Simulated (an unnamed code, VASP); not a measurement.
# SrO in VASP and in the unnamed code

INCAR

```
SYSTEM = SrO
PREC     = Accurate       ! precision mode
ENCUT    = 520            ! plane-wave cutoff, eV
EDIFF    = 1E-6           ! SCF threshold, eV
ISMEAR   = 0              ! smearing method
SIGMA    = 0.01           ! smearing width, eV
LREAL    = .FALSE.        ! projectors in reciprocal space
LASPH    = .TRUE.         ! aspherical terms in the spheres
NELM     = 60             ! most SCF steps
ALGO     = Normal         ! electronic algorithm
ISIF     = 2              ! what is computed and relaxed
LWAVE    = .FALSE.        ! write WAVECAR
LCHARG   = .FALSE.        ! write CHGCAR
GGA      = CA             ! functional
NBANDS   = 24             ! bands
```

KPOINTS

```
regular mesh
0
G
  12 12 6
  0 0 0
```

The input POSCAR:

```
SrO
1.0
    4.2700192634      0.0000000000      0.0000000000
   -2.1350096317      3.6979451568      0.0000000000
    0.0000000000      0.0000000000      5.1444718180
Sr O
2 2
Direct
    0.3333333333      0.6666666667      0.9375000000
    0.6666666667      0.3333333333      0.4375000000
    0.3333333333      0.6666666667      0.4375000000
    0.6666666667      0.3333333333      0.9375000000
```

Input for the unnamed code:

```yaml
crystal:
  lattice:
    - [4.2700192634, 0.0, 0.0]
    - [-2.1350096317, 3.6979451568, 0.0]
    - [0.0, 0.0, 5.144471818]
  atoms:
    - { symbol: Sr, position: [0.3333333333, 0.6666666667, 0.9375] }
    - { symbol: Sr, position: [0.6666666667, 0.3333333333, 0.4375] }
    - { symbol: O, position: [0.3333333333, 0.6666666667, 0.4375] }
    - { symbol: O, position: [0.6666666667, 0.3333333333, 0.9375] }
kpoints:
  mp_grid: { grid: [12, 12, 6] }
  band_path:
    path:
      - [0.0, 0.0, 0.0]
      - [0.5, 0.0, 0.0]
      - [0.3333333333, 0.3333333333, 0.0]
      - [0.0, 0.0, 0.5]
      - [0.5, 0.0, 0.5]
      - [0.3333333333, 0.3333333333, 0.5]
    npoints: 1
hamiltonian:
  xc: lda
scf:
  occupations: { method: fixed }
  n_extra_bands: 5
output:
  forces: true
  stress: true
  eigenvalues: true
```

Alike in both runs: task single point; functional LDA; k mesh 12 × 12 × 6; no spin polarisation.

|  | VASP | unnamed code |
| --- | --- | --- |
| version | VASP 6.6.1 | unnamed code |
| potentials or method | VASP PAW LDA potentials, release 64 (Sr_sv, O) | plane waves, PAW |
| plane-wave cutoff (eV) | 520 | 420 |
| occupations | gaussian, width 0.01 eV | fixed |
| valence electrons in the cell | 32 | 32 |

|  | VASP | unnamed code | unnamed code less VASP |
| --- | --- | --- | --- |
| gap on the k mesh at the Fermi level (eV) | 2.46 | 2.47 | +0.010 |
| pressure (GPa) | -3.7 | -4.2 | -0.54 |
| traceless stress, the component that is largest in VASP (GPa) | -0.27 | -0.29 | -0.019 |

LDA's correlation is that of Perdew and Zunger in VASP and of Perdew and Wang (1992) in the unnamed code.

Cost of the runs:

- unnamed code: 4.4 s of wall time on 2 threads of an Arm Neoverse V1, started by `dft run input.yaml --threads 2 --pin off --max-ram 2211MiB --backend cpu --events-out ev --progress --plain --runs-dir out`.

Each run was timed once on a shared host, so it is rough. A time includes anything else that the run computed. The unnamed code was a development build. These times show the scale of the cost.
